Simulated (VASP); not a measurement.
Input of a VASP 6.6.1 run:

The input INCAR:

```
SYSTEM = Si3As2
ALGO = Normal
EDIFF = 1E-7
EDIFFG = -0.04
ENCUT = 600
GGA = PE
IBRION = 2
ISIF = 3
ISMEAR = 0
LASPH = .TRUE.
LCHARG = .FALSE.
LREAL = .FALSE.
LWAVE = .FALSE.
NELM = 60
NSW = 90
PREC = Accurate
SIGMA = 0.1
```

Contents of KPOINTS:

```
k-points
0
G
  6 4 2
  0 0 0
```

Contents of POSCAR:

```
Si3As2
1.0
    3.4748107454      0.0000000000      0.0000000000
    0.0000000000      5.9900868379      0.0000000000
    0.0000000000      0.0000000000      7.7516845159
Si As
3 2
Direct
    0.0000000000      0.2273011691      0.5000000000
    0.0000000000      0.7726988309      0.5000000000
    0.5000000000      0.5000000000      0.5000000000
    0.0000000000      0.0000000000      0.7474830279
    0.0000000000      0.0000000000      0.2525169721
```

Potentials or basis: VASP PAW PBE potentials, release 64 (Si, As).

Run with:

```bash
$ cat potpaw_PBE.64/Si/POTCAR potpaw_PBE.64/As/POTCAR > POTCAR
$ mpirun -np 1 vasp_std > vasp.out
```

**Question.** What does it give for the relaxed volume?

**Answer.** 33.33 Å³/atom.

**Question.** Predict the space group after relaxing (to 0.1 Å).

**Answer.** Pmmm (No. 47).

**Question.** Predict the band gap on the k mesh.

**Answer.** Zero (bands 11 and 12 overlap by 2.91 eV).

**Question.** What does it give for the relaxed cell?

**Answer.** a = 3.120 Å, b = 6.586 Å, c = 8.112 Å, α = 90.00°, β = 90.00°, γ = 90.00°.

Forces in eV/Å, atoms in the order of the input:
```
Si   0.000  0.039  0.000
Si   0.000 -0.039  0.000
Si   0.000  0.000  0.000
As   0.000  0.000 -0.037
As   0.000  0.000  0.037
```

Caveat: the k points lie up to 0.39 Å⁻¹ apart in the final cell, too coarse for converged energies and pressures of a metal; this functional lacks dispersion, which binds layers or chains, so the pressure and a relaxed spacing across them are unreliable.

Timing: the PBE cell relaxation behind this (5 atoms in its input) took 40 min (wall time) on one MPI rank of Intel Xeon 8259CL. The host was shared with other jobs, which can slow a run.
